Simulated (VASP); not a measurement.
# ZrH6 (Pm-3m) in VASP: a series of runs

The runs below take ZrH6 through single point, relaxation of cell and atoms, with PBE.

All numbers are computed with VASP 6.6.1; they aren't measurements. Logs are shortened: lines on timing, memory, paths and dates and some standing lists are left out, and cuts for length are marked.

## (1) The cell of the first run

Symmetry: Pm-3m, No. 221, cubic system. The conventional cell has a = 3.871 Å, b = 3.871 Å, c = 3.871 Å, α = 90.00°, β = 90.00°, γ = 90.00°. Within 3.7 Å of Zr (site symmetry m-3m) lie 24 H at 2.84 Å. H (site symmetry 4mm) has 5 H at 1.54 to 1.65 Å within 2.1 Å.

The cell was generated, and may not be a known phase.

## (2) Single point, PBE

Input file INCAR:

```
PREC     = Accurate       # precision mode
ENCUT    = 500            # plane-wave cutoff, eV
EDIFF    = 1E-6           # SCF threshold, eV
ISMEAR   = 0              # smearing method
SIGMA    = 0.1            # smearing width, eV
LREAL    = False          # projectors in reciprocal space
LASPH    = True           # aspherical terms in the spheres
NELM     = 120            # most SCF steps
ALGO     = Normal         # electronic algorithm
ISIF     = 2              # what is computed and relaxed
LWAVE    = False          # write WAVECAR
LCHARG   = True           # write CHGCAR
GGA      = PE             # functional
LELF     = True           # ELF
LVHAR    = True         
NBANDS   = 18             # bands
GGA_COMPAT= False
```

Input file KPOINTS:

```
regular mesh
0
Gamma
  4 4 4
```

Input file POSCAR:

```
ZrH6
1.0
    3.8707293200      0.0000000000      0.0000000000
    0.0000000000      3.8707293200      0.0000000000
    0.0000000000      0.0000000000      3.8707293200
Zr H
1 6
Direct
    0.5000000000      0.5000000000      0.5000000000
    0.0000000000      0.0000000000      0.6992950400
    0.0000000000      0.0000000000      0.3007049600
    0.0000000000      0.6992950400      0.0000000000
    0.0000000000      0.3007049600      0.0000000000
    0.3007049600      0.0000000000      0.0000000000
    0.6992950400      0.0000000000      0.0000000000
```

Potentials or basis: VASP PAW PBE potentials, release 64 (Zr_sv, H).

Run with:

```bash
> cat potpaw_PBE.64/Zr_sv/POTCAR potpaw_PBE.64/H/POTCAR > POTCAR
> mpirun -np 1 vasp_std > vasp.out
```

OUTCAR:

```text
PREC = Accurate
   ENCUT = 500
   EDIFF = 1E-6
   ISMEAR = 0
   LREAL = False
   LASPH = True
   NELM = 120
   ISIF = 2
   GGA = PE

 ion  position               nearest neighbor table
   1  0.500  0.500  0.500-
   2  0.000  0.000  0.699-
   3  0.000  0.000  0.301-
   4  0.000  0.699  0.000-
   5  0.000  0.301  0.000-
   6  0.301  0.000  0.000-
   7  0.699  0.000  0.000-

  LATTYP: Found a simple cubic cell.
 ALAT       =     3.8707293200

  Lattice vectors:

 A1 = (   3.8707293200,   0.0000000000,   0.0000000000)
 A2 = (   0.0000000000,   3.8707293200,   0.0000000000)
 A3 = (   0.0000000000,   0.0000000000,   3.8707293200)

Analysis of symmetry for initial positions (statically):
=====================================================================
 Subroutine PRICEL returns:
 Original cell was already a primitive cell.

 Routine SETGRP: Setting up the symmetry group for a
 simple cubic supercell.

 Subroutine GETGRP returns: Found 48 space group operations
 (whereof 48 operations were pure point group operations)
 out of a pool of 48 trial point group operations.

The static configuration has the point symmetry O_h .

Analysis of symmetry for dynamics (positions and initial velocities):
=====================================================================
 Subroutine PRICEL returns:
 Original cell was already a primitive cell.

 Routine SETGRP: Setting up the symmetry group for a
 simple cubic supercell.

 Subroutine GETGRP returns: Found 48 space group operations
 (whereof 48 operations were pure point group operations)
 out of a pool of 48 trial point group operations.

The dynamic configuration has the point symmetry O_h .

 Subroutine INISYM returns: Found 48 space group operations
 (whereof 48 operations are pure point group operations),
 and found     1 'primitive' translations

----------------------------------------------------------------------------------------

                                     Primitive cell

  volume of cell :      57.9934

  direct lattice vectors                    reciprocal lattice vectors
     3.870729320  0.000000000  0.000000000     0.258349246  0.000000000  0.000000000
     0.000000000  3.870729320  0.000000000     0.000000000  0.258349246  0.000000000
     0.000000000  0.000000000  3.870729320     0.000000000  0.000000000  0.258349246

  length of vectors
     3.870729320  3.870729320  3.870729320     0.258349246  0.258349246  0.258349246

  position of ions in fractional coordinates (direct lattice)
     0.500000000  0.500000000  0.500000000
     0.000000000  0.000000000  0.699295040
     0.000000000  0.000000000  0.300704960
     0.000000000  0.699295040  0.000000000
     0.000000000  0.300704960  0.000000000
     0.300704960  0.000000000  0.000000000
     0.699295040  0.000000000  0.000000000

  ion indices of the primitive-cell ions
   primitive index   ion index
                 1           1
                 2           2
                 3           3
                 4           4
                 5           5
                 6           6
                 7           7

----------------------------------------------------------------------------------------

 KPOINTS: regular mesh

Automatic generation of k-mesh.
 Grid dimensions read from file:
 generate k-points for:    4    4    4

 Generating k-lattice:

  Cartesian coordinates                     Fractional coordinates (reciprocal lattice)
     0.064587311  0.000000000  0.000000000     0.250000000  0.000000000  0.000000000
     0.000000000  0.064587311  0.000000000     0.000000000  0.250000000  0.000000000
     0.000000000  0.000000000  0.064587311     0.000000000  0.000000000  0.250000000

  Length of vectors
     0.064587311  0.064587311  0.064587311

  Shift w.r.t. Gamma in fractional coordinates (k-lattice)
     0.000000000  0.000000000  0.000000000

 Subroutine IBZKPT returns following result:
 ===========================================

 Found     10 irreducible k-points:

 Following reciprocal coordinates:
            Coordinates               Weight
  0.000000  0.000000  0.000000      1.000000
  0.250000  0.000000  0.000000      6.000000
  0.500000  0.000000  0.000000      3.000000
  0.250000  0.250000  0.000000     12.000000
  0.500000  0.250000  0.000000     12.000000
  0.500000  0.500000  0.000000      3.000000
  0.250000  0.250000  0.250000      8.000000
  0.500000  0.250000  0.250000     12.000000
  0.500000  0.500000  0.250000      6.000000
  0.500000  0.500000  0.500000      1.000000
   k-points           NKPTS =     10   k-points in BZ     NKDIM =     10   number of bands    NBANDS=     18
   number of dos      NEDOS =    301   number of ions     NIONS =      7
   total plane-waves  NPLWV =  21952
   dimension x,y,z NGX =    28 NGY =   28 NGZ =   28
   dimension x,y,z NGXF=    56 NGYF=   56 NGZF=   56
   ions per type =               1   6
   NGX,Y,Z   is equivalent  to a cutoff of  12.03, 12.03, 12.03 a.u.
   NGXF,Y,Z  is equivalent  to a cutoff of  24.05, 24.05, 24.05 a.u.
 SYSTEM =  unknown system
   PREC   = accura    normal or accurate (medium, high low for compatibility)
   ISTART =      0    job   : 0-new  1-cont  2-samecut
   ICHARG =      2    charge: 1-file 2-atom 10-const
   ISPIN  =      1    spin polarized calculation?
   LNONCOLLINEAR =      F non collinear calculations
   LSORBIT =      F    spin-orbit coupling
   LASPH  =      T    aspherical Exc in radial PAW
   ENCUT  =  500.0 eV  36.75 Ry    6.06 a.u.   7.06  7.06  7.06*2*pi/ulx,y,z
   NELM   =    120;   NELMIN=  2; NELMDL= -5     # of ELM steps
   EDIFF  = 0.1E-05   stopping-criterion for ELM
   LREAL  =      F    real-space projection
   EDIFFG = 0.1E-04   stopping-criterion for IOM
   NSW    =      0    number of steps for IOM
   IBRION =     -1    ionic relax: 0-MD 1-quasi-New 2-CG
   NFREE  =      0    steps in history (QN), initial steepest desc. (CG)
   ISIF   =      2    stress and relaxation
   ISYM   =      2    0-nonsym 1-usesym 2-fastsym
   POTIM  = 0.5000    time-step for ionic-motion
   TEBEG  =    0.0;   TEEND  =   0.0 temperature during run
   PSTRESS=    0.0 pullay stress
   NELECT =      18.0000    total number of electrons
   NUPDOWN=      -1.0000    fix difference up-down
   EMIN   =  10.00;   EMAX   =-10.00  energy-range for DOS
   EFERMI =   0.00;   METHOD = LEGACY
   ISMEAR =     0;   SIGMA  =   0.10  broadening in eV -4-tet -1-fermi 0-gaus
   EFERMI_NEDOS =   21; number of points for ismear=-14 and -15
   IALGO  =     38    algorithm
   IMIX   =      4    mixing-type and parameters
     AMIX     =   0.40;   BMIX     =  1.00
     AMIX_MAG =   1.60;   BMIX_MAG =  1.00
  volume/ion in A,a.u.               =       8.28        55.91
  Fermi-wavevector in a.u.,A,eV,Ry     =   1.108425  2.094619 16.716190  1.228605
  Thomas-Fermi vector in A             =   2.244952
   LORBIT       =      0    0 simple, 1 ext, 2 COOP (PROOUT), +10 PAW based schemes
   GGA     = PE    functional components
   LHFCALC =     F    Hartree Fock is set to
   AEXX    =    0.0000 exact exchange contribution
   IVDW    =     0    specifies the selected vdW correction
   LEPSILON=     F    determine dielectric tensor
   LRPA    =     F    only Hartree local field effects (RPA)
 non-spin polarized calculation
 Gauss-broadening in eV      SIGMA  =   0.10
  energy-cutoff  :      500.00
  volume of cell :       57.99
 maximum number of plane-waves:      1492
   NGX = 15   NGY = 15   NGZ = 15

 number of electron      17.9999999 magnetization

 Free energy of the ion-electron system (eV)
  ---------------------------------------------------
  ext. energy  EPLUGINS =         0.00000000
  ---------------------------------------------------
  free energy    TOTEN  =       -22.36357602 eV

  energy without entropy =      -22.33960350  energy(sigma->0) =      -22.35158976

 E-fermi :   4.0552     XC(G=0):  -9.6353

 val. band max:        3.9021525245   @ k =   0.5000   0.2500   0.2500
 cond. band min:       4.0911537786   @ k =   0.5000   0.2500   0.2500
 fundamental gap:      0.1890012541
 Fermi energy:         4.0551900727

 k-point     1 :       0.0000    0.0000    0.0000
  band No.  band energies     occupation
      1     -46.3798      2.00000
      2     -24.2808      2.00000
      3     -24.2808      2.00000
      4     -24.2808      2.00000
      5      -6.7635      2.00000
      6       1.0654      2.00000
[... 10 lines left out ...]
     17      14.0386      0.00000
     18      14.0386      0.00000

 k-point     2 :       0.2500    0.0000    0.0000
  band No.  band energies     occupation
      1     -46.3780      2.00000
      2     -24.3178      2.00000
      3     -24.2778      2.00000
      4     -24.2778      2.00000
      5      -6.2578      2.00000
      6      -0.7430      2.00000
[... 10 lines left out ...]
     17      11.7233      0.00000
     18      12.4235      0.00000

 k-point     3 :       0.5000    0.0000    0.0000
  band No.  band energies     occupation
      1     -46.3762      2.00000
      2     -24.3545      2.00000
      3     -24.2747      2.00000
      4     -24.2747      2.00000
      5      -5.4693      2.00000
      6      -2.4360      2.00000
[... 10 lines left out ...]
     17      10.9570      0.00000
     18      10.9570      0.00000

 k-point     4 :       0.2500    0.2500    0.0000
  band No.  band energies     occupation
      1     -46.3763      2.00000
      2     -24.3149      2.00000
      3     -24.3130      2.00000
      4     -24.2748      2.00000
      5      -5.8065      2.00000
      6      -0.4690      2.00000
[... 81 lines left out ...]
      4     -24.3056      2.00000
      5      -4.7187      2.00000
      6      -1.7034      2.00000
[... 10 lines left out ...]
     17       9.4689      0.00000
     18      10.5203      0.00000

 k-point     9 :       0.5000    0.5000    0.2500
  band No.  band energies     occupation
      1     -46.3710      2.00000
      2     -24.3407      2.00000
      3     -24.3407      2.00000
      4     -24.3027      2.00000
      5      -4.0872      2.00000
      6      -1.4427      2.00000
[... 10 lines left out ...]
     17       9.2859      0.00000
     18      11.5788      0.00000

 k-point    10 :       0.5000    0.5000    0.5000
  band No.  band energies     occupation
      1     -46.3692      2.00000
      2     -24.3364      2.00000
      3     -24.3364      2.00000
      4     -24.3364      2.00000
      5      -2.8914      2.00000
      6      -1.5695      2.00000
[... 10 lines left out ...]
     17       9.5034      0.00000
     18      11.6599      0.00000

------------------------ aborting loop because EDIFF is reached ----------------------------------------

  FORCE on cell =-STRESS in cart. coord.  units (eV):
  Direction    XX          YY          ZZ          XY          YZ          ZX
  --------------------------------------------------------------------------------------
  -------------------------------------------------------------------------------------
  Total       -8.5180825     -8.5180825     -8.5180825     -0.0000000     -0.0000000     -0.0000000
  in kB     -235.3282250   -235.3282250   -235.3282250     -0.0000000     -0.0000000     -0.0000000
  external PRESSURE =    -235.3282250 kB  Pullay stress =       0.0000000 kB

 VOLUME and BASIS-vectors are now :
 -----------------------------------------------------------------------------
  energy-cutoff  :      500.00
  volume of cell :       57.99
      direct lattice vectors                 reciprocal lattice vectors
     3.870729320  0.000000000  0.000000000     0.258349246  0.000000000  0.000000000
     0.000000000  3.870729320  0.000000000     0.000000000  0.258349246  0.000000000
     0.000000000  0.000000000  3.870729320     0.000000000  0.000000000  0.258349246

 POSITION                                       TOTAL-FORCE (eV/Angst)
 -----------------------------------------------------------------------------------
      1.93536      1.93536      1.93536        -0.000000      0.000000      0.000000
      0.00000      0.00000      2.70678        -0.000000      0.000000     -0.249399
      0.00000      0.00000      1.16395        -0.000000      0.000000      0.249399
      0.00000      2.70678      0.00000        -0.000000     -0.249399      0.000000
      0.00000      1.16395      0.00000        -0.000000      0.249399      0.000000
      1.16395      0.00000      0.00000         0.249399      0.000000      0.000000
      2.70678      0.00000      0.00000        -0.249399      0.000000      0.000000
 -----------------------------------------------------------------------------------
    total drift:                                0.000000      0.000000      0.000000

  FREE ENERGIE OF THE ION-ELECTRON SYSTEM (eV)
  ---------------------------------------------------
  free  energy   TOTEN  =       -22.3635760232 eV

  energy  without entropy=      -22.3396034996  energy(sigma->0) =      -22.35158976
```

Wall time 12 s (1 thread of Intel Xeon (Emerald Rapids), shared host); peak memory 0.15 GiB.

What came out:

- Free energy: -22.3636 eV
- Pressure: -23.5 GPa
- Largest force: 0.249 eV/Å
- Band gap on the k mesh: zero (bands 9 and 10 overlap by 2.96 eV)

Forces in eV/Å, atoms in the order of the input:
```
Zr   0.000  0.000  0.000
H    0.000  0.000 -0.249
H    0.000  0.000  0.249
H    0.000 -0.249  0.000
H    0.000  0.249  0.000
H    0.249  0.000  0.000
H   -0.249  0.000  0.000
```

Levels at points of the mesh, in eV from the Fermi level:
```
           k point  band 7  band 8  band 9  band 10  band 11  band 12
(0.00, 0.00, 0.00)   -2.99   -0.31   -0.31    -0.31     1.33     1.33
(0.50, 0.00, 0.00)   -1.30   -1.21   -1.21    -0.87     1.46     1.81
(0.50, 0.50, 0.00)   -5.37   -1.53    0.19     0.40     0.40     0.59
(0.50, 0.50, 0.50)   -5.62   -5.62    2.09     2.09     2.13     2.13
```

Caveat: the k points lie up to 0.41 Å⁻¹ apart, too coarse for converged energies and pressures of a metal.

(Continued in part 2 of 2.)

The gap in the log of VASP goes by the Fermi energy; the results here count the filled bands.